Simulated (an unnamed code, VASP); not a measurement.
# Two plane-wave programs on GaO2

```xyz
3
Lattice="1.4956 0.8635 5.2091 -1.4956 0.8635 5.2091 0.0000 -1.7270 5.2091" Properties=species:S:1:pos:R:3 pbc="T T T"
Ga    0.0000    0.0000    0.0001
O     0.0000    0.0000    4.1447
O     0.0000    0.0000    6.2739
```

Alike in both runs: task relaxation of cell and atoms; functional PBE; k mesh 12 × 12 × 12; occupations gaussian, width 0.02 eV; collinear spin.

|  | VASP | unnamed code |
| --- | --- | --- |
| version | VASP 6.6.1 | unnamed code |
| potentials or method | VASP PAW PBE potentials, release 64 (Ga_d, O) | scalar-relativistic, plane waves, PAW |
| plane-wave cutoff (eV) | 600 | 420 |
| valence electrons in the cell | 25 | 25 |

|  | VASP | unnamed code | unnamed code less VASP |
| --- | --- | --- | --- |
| gap on the k mesh at the Fermi level, each at its own relaxed structure (eV) | 0.48 | 0.57 | +0.087 |
| net moment per atom (μB) | 0.33 | 0.33 | 0.000 |
| size of the moment on the site where the two differ most (μB) | 0.04 | 0.01 | -0.031 |
| relaxed volume (Å³/atom) | 13.50 | 14.06 | +0.557 |
| relaxed length of the cell vector where the two differ most in proportion (Å) | 5.493 | 5.713 | +0.2208 |

Site moments also hang on the region over which each program counts them.

Time and hardware:

- unnamed code: 10.0 min of wall time on 1 thread of an Arm Neoverse V1, started by `dft run input.yaml --threads 1 --pin off --max-ram 2560MiB --backend cpu --events-out ev --progress --plain --runs-dir out`.

Each time is that of a single run on a shared host, so it is rough. The unnamed code's time covers its whole relaxation, of 15 steps. The unnamed code was a development build. These times show the scale of the cost.
